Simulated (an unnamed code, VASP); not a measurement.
# One calculation of Ga4AsP3, two programs

```
CELL_PARAMETERS angstrom
3.95259 0.00028 0.00010
0.00028 3.95289 0.00013
-0.00031 -0.00071 11.03958
ATOMIC_POSITIONS crystal
Ga 0.49986 0.99997 0.86794
Ga 0.00010 0.50001 0.62254
Ga 0.49997 0.99995 0.37746
Ga 0.00006 0.50008 0.13206
P 0.99999 0.00000 0.50000
P 0.50005 0.49996 0.25477
P 0.50008 0.49998 0.74523
As 0.99988 0.00006 0.00000
```

Change from the starting cell: cell x1, atoms moved at random (sigma 0.05 Å) and cell strained at random (1.5 %), then relaxed without symmetry.

Alike in both runs: functional PBE; k mesh 4 × 4 × 2; occupations gaussian, width 0.1 eV; no spin polarisation.

The unnamed code relaxed the structure, and its values are those at the end. VASP's run is a single point on that final structure, the one shown.

```csv
,VASP,unnamed code
version,VASP 6.6.1,unnamed code
potentials or method,"VASP PAW PBE potentials, release 64 (Ga_d, P, As)","scalar-relativistic, plane waves, PAW"
plane-wave cutoff (eV),520,420
valence electrons in the cell,72,82
```

VASP gave:

* gap on the k mesh at the Fermi level (eV): 1.15
* least direct gap on the mesh (eV): 1.15
* pressure (GPa): 0.1
* rms of the force components (eV/Å): 0.005

Problem. Which values does the unnamed code return?

Solution. gap on the k mesh at the Fermi level (eV): 1.15; least direct gap on the mesh (eV): 1.15; pressure (GPa): 0.0; rms of the force components (eV/Å): 0.002.

VASP's potentials hold 72 valence electrons a cell and the unnamed code's 82, so a difference there can come from the potentials and not from the codes.

Time and hardware:

|  | unnamed code | VASP |
| --- | --- | --- |
| wall time | 24 s | not given |
| run on | 4 threads | 1 core |
| processor | Arm Neoverse V2 | Intel Xeon Platinum 8559C (Emerald Rapids) |
| launch command | `dft run input.yaml --threads 4 --pin off --max-ram 8192MiB --backend cpu --events-out ev --progress --plain --runs-dir out` | `mpirun -np 1 vasp_std > vasp.out` |

Each time is that of a single run on a shared host, so it is rough. The unnamed code's time covers its whole relaxation, of 5 steps. The unnamed code was a development build. These times show the scale of the cost.
